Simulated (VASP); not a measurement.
# P (Cmce) in VASP: notebook

Runs on P. Level: PBE. Tasks: single point.

All numbers are computed with VASP 6.6.1; they aren't measurements. Logs are shortened: lines on timing, memory, paths and dates and some standing lists are left out, and cuts for length are marked.

**1. The cell of the first run**

Symmetry: Cmce, No. 64, orthorhombic system. Conventional cell: a = 3.320 Å, b = 11.230 Å, c = 4.544 Å, α = 90.00°, β = 90.00°, γ = 90.00°. P (site symmetry m) has 3 P at 2.23 to 2.26 Å within 3.0 Å.

**2. Single point, PBE**

Contents of INCAR:

```
  PREC = Accurate
  ENCUT = 520
  EDIFF = 1E-7
  ISMEAR = -1
  SIGMA = 0.05
  LREAL = F
  LASPH = T
  NELM = 80
  ALGO = Normal
  ISIF = 2
  LWAVE = F
  LCHARG = T
  GGA = PE
  LELF = T
  LVHAR = T
  NBANDS = 18
```

Contents of KPOINTS:

```
Automatic mesh
0
Gamma
  6 6 4
```

Contents of POSCAR:

```
P
1.0
    1.6601582724     -5.6150920368      0.0000000000
    1.6601582724      5.6150920368      0.0000000000
    0.0000000000      0.0000000000      4.5441911093
P
4
Direct
    0.0944674488      0.9055325512      0.9141610962
    0.5944674488      0.4055325512      0.5858389038
    0.9055325512      0.0944674488      0.0858389038
    0.4055325512      0.5944674488      0.4141610962
```

Potentials or basis: VASP PAW PBE potentials, release 64 (P).

On the command line:

```console
$ cat potpaw_PBE.64/P/POTCAR > POTCAR
$ mpirun -np 1 vasp_std > vasp.out
```

OUTCAR:

```text
PREC = Accurate
   ENCUT = 520
   EDIFF = 1E-7
   ISMEAR = -1
   LREAL = F
   LASPH = T
   NELM = 80
   ISIF = 2
   GGA = PE

 ion  position               nearest neighbor table
   1  0.094  0.906  0.914-   2 2.23   2 2.23   3 2.26
   2  0.594  0.406  0.586-   1 2.23   1 2.23   4 2.26
   3  0.906  0.094  0.086-   4 2.23   4 2.23   1 2.26
   4  0.406  0.594  0.414-   3 2.23   3 2.23   2 2.26

  LATTYP: Found a base centered orthorhombic cell.
 ALAT       =     3.3203165448
 B/A-ratio  =     3.3822630831
 C/A-ratio  =     1.3686017727

  Lattice vectors:

 A1 = (   1.6601582724,  -5.6150920368,   0.0000000000)
 A2 = (   1.6601582724,   5.6150920368,   0.0000000000)
 A3 = (   0.0000000000,   0.0000000000,   4.5441911093)

Analysis of symmetry for initial positions (statically):
=====================================================================
 Subroutine PRICEL returns:
 Original cell was already a primitive cell.

 Routine SETGRP: Setting up the symmetry group for a
 base centered orthorhombic supercell.

 Subroutine GETGRP returns: Found  8 space group operations
 (whereof  4 operations were pure point group operations)
 out of a pool of  8 trial point group operations.

The static configuration has the point symmetry C_2h.
 The point group associated with its full space group is D_2h.

Analysis of symmetry for dynamics (positions and initial velocities):
=====================================================================
 Subroutine PRICEL returns:
 Original cell was already a primitive cell.

 Routine SETGRP: Setting up the symmetry group for a
 base centered orthorhombic supercell.

 Subroutine GETGRP returns: Found  8 space group operations
 (whereof  4 operations were pure point group operations)
 out of a pool of  8 trial point group operations.

The dynamic configuration has the point symmetry C_2h.
 The point group associated with its full space group is D_2h.

 Subroutine INISYM returns: Found  8 space group operations
 (whereof  4 operations are pure point group operations),
 and found     1 'primitive' translations

----------------------------------------------------------------------------------------

                                     Primitive cell

  volume of cell :      84.7214

  direct lattice vectors                    reciprocal lattice vectors
     1.660158272 -5.615092037  0.000000000     0.301176104 -0.089045735  0.000000000
     1.660158272  5.615092037  0.000000000     0.301176104  0.089045735  0.000000000
     0.000000000  0.000000000  4.544191109     0.000000000  0.000000000  0.220061167

  length of vectors
     5.855372240  5.855372240  4.544191109     0.314063988  0.314063988  0.220061167

  position of ions in fractional coordinates (direct lattice)
     0.094467449  0.905532551  0.914161096
     0.594467449  0.405532551  0.585838904
     0.905532551  0.094467449  0.085838904
     0.405532551  0.594467449  0.414161096

  ion indices of the primitive-cell ions
   primitive index   ion index
                 1           1
                 2           2
                 3           3
                 4           4

----------------------------------------------------------------------------------------

 KPOINTS: Automatic mesh

Automatic generation of k-mesh.
 Grid dimensions read from file:
 generate k-points for:    6    6    4

 Generating k-lattice:

  Cartesian coordinates                     Fractional coordinates (reciprocal lattice)
     0.050196017 -0.014840956  0.000000000     0.166666667  0.000000000  0.000000000
     0.050196017  0.014840956  0.000000000     0.000000000  0.166666667  0.000000000
     0.000000000  0.000000000  0.055015292     0.000000000  0.000000000  0.250000000

  Length of vectors
     0.052343998  0.052343998  0.055015292

  Shift w.r.t. Gamma in fractional coordinates (k-lattice)
     0.000000000  0.000000000  0.000000000

 Subroutine IBZKPT returns following result:
 ===========================================

 Found     39 irreducible k-points:

 Following reciprocal coordinates:
            Coordinates               Weight
  0.000000  0.000000  0.000000      1.000000
  0.166667  0.000000  0.000000      4.000000
  0.333333  0.000000  0.000000      4.000000
  0.500000  0.000000  0.000000      2.000000
  0.166667  0.166667  0.000000      2.000000
  0.333333  0.166667  0.000000      4.000000
[... 16 lines left out ...]
  0.333333  0.333333  0.250000      4.000000
  0.500000  0.333333  0.250000      8.000000
 [... further k-points ...]
   k-points           NKPTS =     39   k-points in BZ     NKDIM =     39   number of bands    NBANDS=     18
   number of dos      NEDOS =    301   number of ions     NIONS =      4
   total plane-waves  NPLWV =  82944
   dimension x,y,z NGX =    48 NGY =   48 NGZ =   36
   dimension x,y,z NGXF=    96 NGYF=   96 NGZF=   72
   ions per type =               4
   NGX,Y,Z   is equivalent  to a cutoff of  13.63, 13.63, 13.17 a.u.
   NGXF,Y,Z  is equivalent  to a cutoff of  27.26, 27.26, 26.34 a.u.
 SYSTEM =  unknown system
   PREC   = accura    normal or accurate (medium, high low for compatibility)
   ISTART =      0    job   : 0-new  1-cont  2-samecut
   ICHARG =      2    charge: 1-file 2-atom 10-const
   ISPIN  =      1    spin polarized calculation?
   LNONCOLLINEAR =      F non collinear calculations
   LSORBIT =      F    spin-orbit coupling
   LASPH  =      T    aspherical Exc in radial PAW
   ENCUT  =  520.0 eV  38.22 Ry    6.18 a.u.  10.89 10.89  8.45*2*pi/ulx,y,z
   NELM   =     80;   NELMIN=  2; NELMDL= -5     # of ELM steps
   EDIFF  = 0.1E-06   stopping-criterion for ELM
   LREAL  =      F    real-space projection
   EDIFFG = 0.1E-05   stopping-criterion for IOM
   NSW    =      0    number of steps for IOM
   IBRION =     -1    ionic relax: 0-MD 1-quasi-New 2-CG
   NFREE  =      0    steps in history (QN), initial steepest desc. (CG)
   ISIF   =      2    stress and relaxation
   ISYM   =      2    0-nonsym 1-usesym 2-fastsym
   POTIM  = 0.5000    time-step for ionic-motion
   TEBEG  =    0.0;   TEEND  =   0.0 temperature during run
   PSTRESS=    0.0 pullay stress
   NELECT =      20.0000    total number of electrons
   NUPDOWN=      -1.0000    fix difference up-down
   EMIN   =  10.00;   EMAX   =-10.00  energy-range for DOS
   EFERMI =   0.00;   METHOD = LEGACY
   ISMEAR =    -1;   SIGMA  =   0.05  broadening in eV -4-tet -1-fermi 0-gaus
   EFERMI_NEDOS =   21; number of points for ismear=-14 and -15
   IALGO  =     38    algorithm
   IMIX   =      4    mixing-type and parameters
     AMIX     =   0.40;   BMIX     =  1.00
     AMIX_MAG =   1.60;   BMIX_MAG =  1.00
  volume/ion in A,a.u.               =      21.18       142.93
  Fermi-wavevector in a.u.,A,eV,Ry     =   1.011783  1.911992 13.928337  1.023704
  Thomas-Fermi vector in A             =   2.144853
   LORBIT       =      0    0 simple, 1 ext, 2 COOP (PROOUT), +10 PAW based schemes
   GGA     = PE    functional components
   LHFCALC =     F    Hartree Fock is set to
   AEXX    =    0.0000 exact exchange contribution
   IVDW    =     0    specifies the selected vdW correction
   LEPSILON=     F    determine dielectric tensor
   LRPA    =     F    only Hartree local field effects (RPA)
 non-spin polarized calculation
  energy-cutoff  :      520.00
  volume of cell :       84.72
 maximum number of plane-waves:      2298
 NGX is ok and might be reduce to    48

 number of electron      19.9999999 magnetization

 Free energy of the ion-electron system (eV)
  ---------------------------------------------------
  ext. energy  EPLUGINS =         0.00000000
  ---------------------------------------------------
  free energy    TOTEN  =       -21.49129254 eV

  energy without entropy =      -21.49055343  energy(sigma->0) =      -21.49092298

 E-fermi :   5.4692     XC(G=0):  -9.2602

 val. band max:        5.3998513425   @ k =   0.5000   0.5000   0.0000
 cond. band min:       5.5394743467   @ k =   0.5000   0.5000   0.0000
 fundamental gap:      0.1396230041
 Fermi energy:         5.4692282984

 k-point     1 :       0.0000    0.0000    0.0000
  band No.  band energies     occupation
      1     -10.0738      2.00000
      2      -7.3828      2.00000
      3      -4.1884      2.00000
      4      -1.0768      2.00000
      5       0.4471      2.00000
      6       0.6485      2.00000
[... 10 lines left out ...]
     17      12.1963      0.00000
     18      12.6218      0.00000

 k-point     2 :       0.1667    0.0000    0.0000
  band No.  band energies     occupation
      1      -9.7415      2.00000
      2      -7.0613      2.00000
      3      -4.3865      2.00000
      4      -0.7863      2.00000
      5      -0.2346      2.00000
      6       0.2899      2.00000
[... 10 lines left out ...]
     17      10.7602      0.00000
     18      12.0579      0.00000

 k-point     3 :       0.3333    0.0000    0.0000
  band No.  band energies     occupation
      1      -8.7671      2.00000
      2      -6.1005      2.00000
      3      -5.4917      2.00000
      4      -2.4019      2.00000
      5      -0.4211      2.00000
      6      -0.0689      2.00000
[... 10 lines left out ...]
     17      12.0328      0.00000
     18      12.1011      0.00000

 k-point     4 :       0.5000    0.0000    0.0000
  band No.  band energies     occupation
      1      -7.2443      2.00000
      2      -7.2443      2.00000
      3      -4.5195      2.00000
      4      -4.5195      2.00000
      5       0.0941      2.00000
      6       0.0941      2.00000
[... 10 lines left out ...]
     17      11.8743      0.00000
     18      11.8743      0.00000

 k-point     5 :       0.1667    0.1667    0.0000
  band No.  band energies     occupation
      1      -8.7906      2.00000
      2      -6.0364      2.00000
      3      -5.4803      2.00000
      4      -2.4482      2.00000
      5      -0.4219      2.00000
      6      -0.1603      2.00000
[... 10 lines left out ...]
     17      11.8890      0.00000
     18      13.0130      0.00000

 k-point     6 :       0.3333    0.1667    0.0000
  band No.  band energies     occupation
      1      -7.2801      2.00000
      2      -7.2066      2.00000
      3      -4.6233      2.00000
      4      -4.4144      2.00000
      5       0.0507      2.00000
      6       0.1320      2.00000
[... 10 lines left out ...]
     17      11.8751      0.00000
     18      12.0582      0.00000

 k-point     7 :       0.5000    0.1667    0.0000
  band No.  band energies     occupation
      1      -8.7174      2.00000
      2      -6.2282      2.00000
      3      -5.5140      2.00000
      4      -2.3050      2.00000
      5      -0.4254      2.00000
      6       0.1402      2.00000
[... 10 lines left out ...]
     17      11.7388      0.00000
     18      11.9396      0.00000

 k-point     8 :      -0.3333    0.1667    0.0000
  band No.  band energies     occupation
      1      -9.6974      2.00000
      2      -7.1746      2.00000
      3      -4.3722      2.00000
      4      -0.5822      2.00000
      5      -0.2865      2.00000
      6       0.2798      2.00000
[... 10 lines left out ...]
     17      10.9024      0.00000
     18      10.9151      0.00000
[... 229 lines left out ...]
     17      11.0831      0.00000
     18      12.2295      0.00000

 k-point    20 :       0.5000    0.1667    0.2500
  band No.  band energies     occupation
      1      -8.4343      2.00000
      2      -6.7710      2.00000
      3      -4.9476      2.00000
      4      -2.7970      2.00000
      5      -1.0163      2.00000
      6      -0.0634      2.00000
[... 10 lines left out ...]
     17      11.3669      0.00000
     18      12.4409      0.00000

 k-point    21 :      -0.3333    0.1667    0.2500
  band No.  band energies     occupation
      1      -9.3909      2.00000
      2      -7.5895      2.00000
      3      -4.2587      2.00000
      4      -1.9449      2.00000
      5      -0.0589      2.00000
      6       0.6464      2.00000
[... 10 lines left out ...]
     17      11.2738      0.00000
     18      11.9227      0.00000

 k-point    22 :      -0.1667    0.1667    0.2500
  band No.  band energies     occupation
      1      -9.7354      2.00000
      2      -7.8787      2.00000
      3      -4.1861      2.00000
      4      -1.9501      2.00000
      5       0.4661      2.00000
      6       1.7801      2.00000
[... 10 lines left out ...]
     17      11.8058      0.00000
     18      12.2982      0.00000

 k-point    23 :       0.3333    0.3333    0.2500
  band No.  band energies     occupation
      1      -8.4109      2.00000
      2      -6.7910      2.00000
      3      -4.9868      2.00000
      4      -2.7871      2.00000
      5      -1.0624      2.00000
      6      -0.0864      2.00000
[... 10 lines left out ...]
     17      11.2860      0.00000
     18      11.9434      0.00000

 k-point    24 :       0.5000    0.3333    0.2500
  band No.  band energies     occupation
      1      -9.3484      2.00000
      2      -7.6370      2.00000
      3      -4.3299      2.00000
      4      -2.0592      2.00000
      5      -0.1285      2.00000
      6       0.9017      2.00000
[... 10 lines left out ...]
     17      10.6817      0.00000
     18      11.8225      0.00000

 [... further k-points ...]

------------------------ aborting loop because EDIFF is reached ----------------------------------------

  FORCE on cell =-STRESS in cart. coord.  units (eV):
  Direction    XX          YY          ZZ          XY          YZ          ZX
  --------------------------------------------------------------------------------------
  -------------------------------------------------------------------------------------
  Total       -0.1581173     -0.1541763     -0.1673498      0.0000000     -0.0000000      0.0000000
  in kB       -2.9901782     -2.9156482     -3.1647753      0.0000000     -0.0000000      0.0000000
  external PRESSURE =      -3.0235339 kB  Pullay stress =       0.0000000 kB

 VOLUME and BASIS-vectors are now :
 -----------------------------------------------------------------------------
  energy-cutoff  :      520.00
  volume of cell :       84.72
      direct lattice vectors                 reciprocal lattice vectors
     1.660158272 -5.615092037  0.000000000     0.301176104 -0.089045735  0.000000000
     1.660158272  5.615092037  0.000000000     0.301176104  0.089045735  0.000000000
     0.000000000  0.000000000  4.544191109     0.000000000  0.000000000  0.220061167

 POSITION                                       TOTAL-FORCE (eV/Angst)
 -----------------------------------------------------------------------------------
      1.66016      4.55421      4.15412         0.000000      0.037818     -0.034260
      1.66016     -1.06089      2.66216         0.000000      0.037818      0.034260
      1.66016     -4.55421      0.39007         0.000000     -0.037818      0.034260
      1.66016      1.06089      1.88203         0.000000     -0.037818     -0.034260
 -----------------------------------------------------------------------------------
    total drift:                               -0.000000     -0.000000      0.000000

  FREE ENERGIE OF THE ION-ELECTRON SYSTEM (eV)
  ---------------------------------------------------
  free  energy   TOTEN  =       -21.4912925433 eV

  energy  without entropy=      -21.4905534260  energy(sigma->0) =      -21.49092298
```

Run time: 2 min. Hardware: 1 thread of Intel Xeon 8259CL, shared host; peak memory 0.26 GiB.

Results:

| Quantity | Value |
| --- | --- |
| Free energy | -21.4913 eV |
| Pressure | -0.3 GPa |
| Largest force | 0.051 eV/Å |
| Band gap on the k mesh | 0.14 eV |

Forces in eV/Å, atoms in the order of the input:
```
P    0.000  0.038 -0.034
P    0.000  0.038  0.034
P    0.000 -0.038  0.034
P    0.000 -0.038 -0.034
```

A k mesh can miss the band edges.

**3. Single point, PBE (18.64 Å³/atom)**

This run uses another cell than the first one, of 18.64 Å³/atom.

Contents of INCAR:

```
PREC = Accurate ; ENCUT = 520
EDIFF = 1E-7 ; ISMEAR = -1
SIGMA = 0.05 ; LREAL = False
LASPH = True ; NELM = 60
ALGO = Normal ; ISIF = 2
LWAVE = False ; LCHARG = False
GGA = PE ; NBANDS = 18
```

Contents of KPOINTS:

```
Automatic mesh
0
Gamma
  9 9 7
```

Contents of POSCAR:

```
P
1.0
    1.5909030625     -5.3808526969      0.0000000000
    1.5909030625      5.3808526969      0.0000000000
    0.0000000000      0.0000000000      4.3546255031
P
4
Direct
    0.0944674488      0.9055325512      0.9141610962
    0.5944674488      0.4055325512      0.5858389038
    0.9055325512      0.0944674488      0.0858389038
    0.4055325512      0.5944674488      0.4141610962
```

Potentials or basis: VASP PAW PBE potentials, release 64 (P).

On the command line:

```console
$ cat potpaw_PBE.64/P/POTCAR > POTCAR
$ mpirun -np 1 vasp_std > vasp.out
```

Wall time 4.3 min (1 thread of Intel Xeon 8259CL, shared host); peak memory 0.27 GiB.

It converged, with:

```yaml
Free_energy: -21.2048 eV
Pressure: 11.1 GPa
Largest_force: 1.194 eV/Å
Band_gap_on_the_k_mesh: 0.04 eV (least direct gap 0.06 eV)
```

Forces on the atoms (eV/Å):
```
P    0.000 -0.959  0.711
P    0.000 -0.959 -0.711
P    0.000  0.959 -0.711
P    0.000  0.959  0.711
```

Stress tensor (GPa, compression positive):
```
13.58  0.00  0.00
 0.00  9.14  0.00
 0.00  0.00 10.52
```

Levels at points of the mesh, in eV from the valence-band top:
| k point | band 7 | band 8 | band 9 | band 10 | band 11 | band 12 | band 13 | band 14 |
| --- | --- | --- | --- | --- | --- | --- | --- | --- |
| (0.00, 0.00, 0.00) | -4.21 | -3.05 | -2.48 | -1.20 | 0.64 | 1.09 | 2.30 | 3.21 |

Caveat: the cell stands under pressure; forces of over 1 eV/Å act on the atoms, so gaps and moduli don't describe the material at rest.

(Part 1 of 2 ends here.)
